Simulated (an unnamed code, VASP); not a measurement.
**One calculation of Zn, two programs**

POSCAR

```
Zn
1.0
    0.0000000000      2.0033108028      2.0033108028
    2.0033108028      0.0000000000      2.0033108028
    2.0033108028      2.0033108028      0.0000000000
Zn
1
Direct
    0.0000000000      0.0000000000      0.0000000000
```

The input INCAR.step1:

```
  ALGO = Normal
  EDIFF = 1E-5
  ENCUT = 520
  GGA = PE
  ISIF = 2
  ISMEAR = -1
  LASPH = True
  LREAL = False
  LWAVE = True
  NBANDS = 12
  NELM = 60
  PREC = Accurate
  SIGMA = 0.05
```

Contents of INCAR.step2:

```
  AEXX = 0.25
  ALGO = Normal
  EDIFF = 1E-6
  ENCUT = 520
  GGA = PE
  ISIF = 2
  ISMEAR = -1
  ISTART = 1
  LASPH = True
  LCHARG = True
  LELF = True
  LHFCALC = True
  LREAL = False
  LVHAR = True
  LWAVE = False
  NBANDS = 12
  NELM = 60
  PREC = Accurate
  PRECFOCK = Normal
  SIGMA = 0.05
```

Contents of KPOINTS:

```
k-points
0
Gamma
  8 8 8
```

Contents of input:

```
crystal:
  lattice:
    - [0.0, 2.0033108028, 2.0033108028]
    - [2.0033108028, 0.0, 2.0033108028]
    - [2.0033108028, 2.0033108028, 0.0]
  atoms:
    - { symbol: Zn, position: [0.0, 0.0, 0.0] }
hamiltonian:
  xc: pbe0
  pseudopotentials: { kind: paw }
kpoints:
  mp_grid: { grid: [8, 8, 8] }
scf:
  occupations: { method: fermi_dirac, width: 0.05 }
output:
  forces: true
  stress: true
  eigenvalues: true
```

Alike in both runs: task single point; functional PBE0; k mesh 8 × 8 × 8; occupations fermi-dirac, width 0.05 eV; no spin polarisation.

|  | VASP | unnamed code |
| --- | --- | --- |
| version | VASP 6.6.1 | unnamed code |
| potentials or method | VASP PAW PBE potentials, release 64 (Zn) | unnamed-code PAW |
| plane-wave cutoff (eV) | 520 | 420 |
| valence electrons in the cell | 12 | 12 |

The unnamed code gave:

| Item | Value |
| --- | --- |
| gap on the k mesh at the Fermi level (eV) | none |
| pressure (GPa) | -3.5 |

Task: Which values does VASP return?

Result: gap on the k mesh at the Fermi level (eV): none; pressure (GPa): -3.6.

A gap of «none» marks a metal or a gap that the smearing closes.

How long it took:

- unnamed code: 50 s of wall time on 1 NVIDIA H100 GPU, with 2 threads of an AMD EPYC 7R13 (Zen 3).

Each time is that of a single run on a shared host, so it is rough. A run may also have computed things that aren't shown. The unnamed code was a development build.
